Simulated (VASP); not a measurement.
# Te (P6/mmm) in VASP: notebook, part 2 of 2

VASP 6.6.1. Earlier steps stand in the parts before.

## 4. Single point, LDA (24.90 Å³/atom)

This run uses another cell than the first one, of 24.90 Å³/atom.

INCAR

```
  ALGO = Normal
  EDIFF = 1E-7
  ENCUT = 520
  ISIF = 2
  ISMEAR = -1
  LASPH = True
  LCHARG = False
  LREAL = False
  LWAVE = False
  NBANDS = 16
  NELM = 80
  PREC = Accurate
  SIGMA = 0.1
```

KPOINTS

```
k-points
0
Gamma
  8 8 11
```

POSCAR

```
Te
1.0
    5.2446077532      0.0000000000      0.0000000000
   -2.6223038766      4.5419635471      0.0000000000
    0.0000000000      0.0000000000      3.1355386584
Te
3
Direct
    1.0000000000      0.0000000000      0.0000000000
    0.3333333333      0.6666666667      0.5000000000
    0.6666666667      0.3333333333      0.5000000000
```

Potentials or basis: VASP PAW LDA potentials, release 64 (Te).

The run is started by

```bash
$ cat potpaw_LDA.64/Te/POTCAR > POTCAR
$ mpirun -np 1 vasp_std > vasp.out
```

OUTCAR:

```text
EDIFF = 1E-7
   ENCUT = 520
   ISIF = 2
   ISMEAR = -1
   LASPH = True
   LREAL = False
   NELM = 80
   PREC = Accurate

 ion  position               nearest neighbor table
   1  0.000  0.000  0.000-   2 3.41   3 3.41   2 3.41   3 3.41   2 3.41   2 3.41   3 3.41   3 3.41
                             3 3.41   3 3.41   2 3.41   2 3.41
   2  0.333  0.667  0.500-   3 3.03   3 3.03   3 3.03   1 3.41   1 3.41   1 3.41   1 3.41   1 3.41
                             1 3.41
   3  0.667  0.333  0.500-   2 3.03   2 3.03   2 3.03   1 3.41   1 3.41   1 3.41   1 3.41   1 3.41
                             1 3.41

  LATTYP: Found a hexagonal cell.
 ALAT       =     5.2446077532
 C/A-ratio  =     0.5978595170

  Lattice vectors:

 A1 = (   5.2446077532,   0.0000000000,   0.0000000000)
 A2 = (  -2.6223038766,   4.5419635471,   0.0000000000)
 A3 = (   0.0000000000,   0.0000000000,   3.1355386584)

Analysis of symmetry for initial positions (statically):
=====================================================================
 Subroutine PRICEL returns:
 Original cell was already a primitive cell.

 Routine SETGRP: Setting up the symmetry group for a
 hexagonal supercell.

 Subroutine GETGRP returns: Found 24 space group operations
 (whereof 24 operations were pure point group operations)
[... 172 lines left out ...]

 k-point     1 :       0.0000    0.0000    0.0000
  band No.  band energies     occupation
      1      -5.3830      2.00000
      2      -0.9379      2.00000
      3      -0.8986      2.00000
      4       4.3145      2.00000
      5       4.3145      2.00000
      6       4.7973      2.00000
[... 433 lines left out ...]
      3      -1.1720      2.00000
      4       3.2841      2.00000
      5       5.8454      2.00000
      6       7.7484      2.00000
[... 8 lines left out ...]
     15      18.2579      0.00000
     16      18.6175      0.00000

 [... further k-points ...]

------------------------ aborting loop because EDIFF is reached ----------------------------------------

  FORCE on cell =-STRESS in cart. coord.  units (eV):
  Direction    XX          YY          ZZ          XY          YZ          ZX
  --------------------------------------------------------------------------------------
  -------------------------------------------------------------------------------------
  Total        3.6305094      3.6305094      2.0855368     -0.0000000     -0.0000000      0.0000000
  in kB       77.8770209     77.8770209     44.7362548     -0.0000000     -0.0000000      0.0000000
  external PRESSURE =      66.8300989 kB  Pullay stress =       0.0000000 kB

 VOLUME and BASIS-vectors are now :
 -----------------------------------------------------------------------------
  energy-cutoff  :      520.00
  volume of cell :       74.69
      direct lattice vectors                 reciprocal lattice vectors
     5.244607753  0.000000000  0.000000000     0.190672029  0.110084547  0.000000000
    -2.622303877  4.541963547  0.000000000     0.000000000  0.220169094  0.000000000
     0.000000000  0.000000000  3.135538658     0.000000000  0.000000000  0.318924468

 POSITION                                       TOTAL-FORCE (eV/Angst)
 -----------------------------------------------------------------------------------
      0.00000      0.00000      0.00000         0.000000      0.000000     -0.000000
     -0.00000      3.02798      1.56777         0.000000      0.000000      0.000000
      2.62230      1.51399      1.56777        -0.000000     -0.000000     -0.000000
 -----------------------------------------------------------------------------------
    total drift:                                0.000000     -0.000000      0.000000

  FREE ENERGIE OF THE ION-ELECTRON SYSTEM (eV)
  ---------------------------------------------------
  free  energy   TOTEN  =       -10.5205890238 eV

  energy  without entropy=      -10.4523441336  energy(sigma->0) =      -10.48646658
```

OSZICAR:

```text
N       E                     dE             d eps       ncg     rms          rms(c)
DAV:   1     0.664887598268E+02    0.66489E+02   -0.66468E+03  1920   0.915E+02
DAV:   2    -0.699075186288E+01   -0.73480E+02   -0.70108E+02  2648   0.143E+02
DAV:   3    -0.105194962609E+02   -0.35287E+01   -0.35006E+01  2352   0.335E+01
DAV:   4    -0.105574129051E+02   -0.37917E-01   -0.37911E-01  2584   0.441E+00
DAV:   5    -0.105581583117E+02   -0.74541E-03   -0.74540E-03  2432   0.613E-01    0.150E+01
DAV:   6    -0.105242903351E+02    0.33868E-01   -0.71103E-02  2336   0.138E+00    0.919E+00
DAV:   7    -0.105207195939E+02    0.35707E-02   -0.22291E-02  2208   0.766E-01    0.892E-01
DAV:   8    -0.105206541733E+02    0.65421E-04   -0.78386E-04  2504   0.171E-01    0.301E-01
DAV:   9    -0.105205937049E+02    0.60468E-04   -0.14827E-04  2352   0.637E-02    0.942E-02
DAV:  10    -0.105205895822E+02    0.41226E-05   -0.19699E-05  2456   0.242E-02    0.177E-02
DAV:  11    -0.105205890362E+02    0.54604E-06   -0.22499E-06  2368   0.826E-03    0.446E-03
DAV:  12    -0.105205890238E+02    0.12384E-07   -0.13541E-07  2016   0.223E-03
   1 F= -.10520589E+02 E0= -.10486467E+02  d E =-.682449E-01
```

Run time: 20 s. Hardware: 1 thread of Intel Xeon 6975P-C (Granite Rapids), shared host; peak memory 0.19 GiB.

What came out:

```yaml
Free_energy: -10.5206 eV
Pressure: 6.7 GPa
Band_gap_on_the_k_mesh: zero (bands 9 and 10 overlap by 6.08 eV)
```

Stress tensor (GPa, compression positive):
```
7.79 0.00 0.00
0.00 7.79 0.00
0.00 0.00 4.47
```

Caveat: the cell stands under pressure; spin-orbit coupling is left out, which moves the levels of the heavy elements.

## 5. Single point, LDA (25.98 Å³/atom)

This run uses another cell than the first one, of 25.98 Å³/atom.

INCAR

```
PREC     = Accurate       # precision mode
ENCUT    = 520            # plane-wave cutoff, eV
EDIFF    = 1E-6           # SCF threshold, eV
ISMEAR   = -1             # smearing method
SIGMA    = 0.1            # smearing width, eV
LREAL    = F              # projectors in reciprocal space
LASPH    = T              # aspherical terms in the spheres
NELM     = 80             # most SCF steps
ALGO     = Normal         # electronic algorithm
ISIF     = 2              # what is computed and relaxed
LWAVE    = F              # write WAVECAR
LCHARG   = F              # write CHGCAR
GGA      = CA             # functional
NBANDS   = 16             # bands
```

KPOINTS

```
Automatic mesh
0
Gamma
  8 8 11
```

POSCAR

```
Te
1.0
    5.3195408450      0.0000000000      0.0000000000
   -2.6597704225      4.6068575082      0.0000000000
    0.0000000000      0.0000000000      3.1803381205
Te
3
Direct
    1.0000000000      0.0000000000      0.0000000000
    0.3333333333      0.6666666667      0.5000000000
    0.6666666667      0.3333333333      0.5000000000
```

The run is started by

```bash
$ cat potpaw_LDA.64/Te/POTCAR > POTCAR
$ mpirun -np 1 vasp_std > vasp.out
```

It took 20 s on 1 thread of Intel Xeon 6975P-C (Granite Rapids), shared host; peak memory 0.19 GiB.

Results (log left out):

```yaml
Free_energy: -10.6167 eV
Pressure: 2.9 GPa
Band_gap_on_the_k_mesh: zero (bands 9 and 10 overlap by 5.75 eV)
```

Stress tensor (GPa, compression positive):
```
3.88 0.00 0.00
0.00 3.88 0.00
0.00 0.00 1.04
```

Levels at points of the mesh, in eV from the Fermi level:
| k point | band 6 | band 7 | band 8 | band 9 | band 10 | band 11 | band 12 | band 13 |
| --- | --- | --- | --- | --- | --- | --- | --- | --- |
| (0.00, 0.00, 0.00) | -4.74 | -4.74 | 0.07 | 3.30 | 3.30 | 3.51 | 3.70 | 4.84 |
| (0.50, 0.00, 0.00) | -2.35 | -0.37 | -0.01 | 0.47 | 1.51 | 1.67 | 3.05 | 5.54 |

Caveat: spin-orbit coupling is left out, which moves the levels of the heavy elements.

## 6. Single point, LDA (27.06 Å³/atom)

INCAR

```
  ALGO = Normal
  EDIFF = 1E-7
  ENCUT = 520
  ISIF = 2
  ISMEAR = -1
  LASPH = T
  LCHARG = T
  LELF = T
  LREAL = F
  LVHAR = T
  LWAVE = F
  NBANDS = 16
  NELM = 100
  PREC = Accurate
  SIGMA = 0.1
```

KPOINTS

```
k-points
0
Gamma
  8 8 11
```

POSCAR

```
Te
1.0
    5.3924203238      0.0000000000      0.0000000000
   -2.6962101619      4.6699729883      0.0000000000
    0.0000000000      0.0000000000      3.2239098105
Te
3
Direct
    1.0000000000      0.0000000000      0.0000000000
    0.3333333333      0.6666666667      0.5000000000
    0.6666666667      0.3333333333      0.5000000000
```

Potentials or basis: VASP PAW LDA potentials, release 64 (Te).

The run is started by

```bash
$ cat potpaw_LDA.64/Te/POTCAR > POTCAR
$ mpirun -np 1 vasp_std > vasp.out
```

Run time: 22 s. Hardware: 1 thread of Intel Xeon 6975P-C (Granite Rapids), shared host; peak memory 0.19 GiB.

Results (log left out):

| Quantity | Value |
| --- | --- |
| Free energy | -10.6450 eV |
| Pressure | 0.0 GPa |
| Band gap on the k mesh | zero (bands 9 and 10 overlap by 5.44 eV) |

Stress tensor (GPa, compression positive):
```
 0.78  0.00  0.00
 0.00  0.78  0.00
 0.00  0.00 -1.68
```

Levels at points of the mesh, in eV from the Fermi level:
```csv
k point,band 5,band 6,band 7,band 8,band 9,band 10,band 11,band 12,band 13,band 14
"(0.00, 0.00, 0.00)",-4.97,-4.49,-4.49,0.08,3.08,3.08,3.27,3.46,4.88,9.60
"(0.50, 0.00, 0.00)",-2.71,-2.30,-0.33,0.03,0.44,1.43,1.58,2.86,5.51,6.56
```

Caveat: spin-orbit coupling is left out, which moves the levels of the heavy elements.

## 7. Overview

```csv
cell,k mesh,gap on the mesh (eV),pressure (GPa)
"a = 5.392, b = 5.392, c = 3.224 Å, angles 90.0, 90.0, 120.0°, 3 atoms",7 × 7 × 9,none,0.0
"a = 5.167, b = 5.167, c = 3.089 Å, angles 90.0, 90.0, 120.0°, 3 atoms",8 × 8 × 11,none,11.4
"a = 5.245, b = 5.245, c = 3.136 Å, angles 90.0, 90.0, 120.0°, 3 atoms",8 × 8 × 11,none,6.7
"a = 5.320, b = 5.320, c = 3.180 Å, angles 90.0, 90.0, 120.0°, 3 atoms",8 × 8 × 11,none,2.9
"a = 5.392, b = 5.392, c = 3.224 Å, angles 90.0, 90.0, 120.0°, 3 atoms",8 × 8 × 11,none,0.0
```

Alike in all rows: task single point; level LDA; potentials or basis VASP PAW LDA potentials, release 64 (Te); no spin polarisation; cutoff (eV) 520; smearing fermi-dirac 0.1 eV.

Caveats: spin-orbit coupling is left out, which moves the levels of the heavy elements; the cell stands under pressure (at least some runs).

Absolute energies hang on the potentials; compare differences alone.
